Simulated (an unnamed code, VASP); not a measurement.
# BN: VASP beside the unnamed code

```xyz
4
Lattice="2.5440 0.0000 0.0000 -1.2720 2.2031 0.0000 0.0000 0.0000 4.2077" Properties=species:S:1:pos:R:3 pbc="T T T"
B     1.2720    0.7344    4.2069
B     0.0000    1.4688    2.1030
N     1.2720    0.8755    2.6814
N     0.0000    1.6099    0.5775
```

Change from the starting cell: all N atoms moved -0.150 Å, as atom 3 towards its neighbour atom 2 (B) at 1.561 Å.

Alike in both runs: task single point; functional r2SCAN; k mesh 12 × 12 × 6; occupations gaussian, width 0.05 eV; no spin polarisation.

|  | VASP | unnamed code |
| --- | --- | --- |
| version | VASP 6.6.1 | unnamed code |
| potentials or method | VASP PAW PBE potentials, release 64 (B, N) | scalar-relativistic, plane waves, PAW |
| plane-wave cutoff (eV) | 520 | 500 |
| valence electrons in the cell | 16 | 16 |

```tsv
	VASP	unnamed code	unnamed code less VASP
gap on the k mesh at the Fermi level (eV)	4.26	4.28	+0.024
least direct gap on the mesh (eV)	7.87	7.87	+0.008
pressure (GPa)	6.6	5.6	-1.01
traceless stress, the component that is largest in VASP (GPa)	5.07	5.25	+0.181
rms of the force components (eV/Å)	1.887	1.887	-0.0003
```

VASP's potentials were made for PBE, not for r2SCAN. Atom by atom the forces differ by 0.002 eV/Å (rms over components). The functional is the same, so the differences come from potentials, cutoffs and numerics.

How long it took:

|  | VASP | unnamed code |
| --- | --- | --- |
| wall time | not given | 16 s |
| run on | 1 core | 1 thread |
| processor | Intel Xeon 8259CL | Arm Neoverse V2 |
| launch command | `mpirun -np 1 vasp_std > vasp.out` | `dft run input.yaml --threads 1 --pin off --max-ram 2560MiB --backend cpu --events-out ev --progress --plain --runs-dir out` |

Each time is that of a single run on a host shared with other jobs, which can slow it. A time includes anything else that the run computed. The unnamed code was a development build.
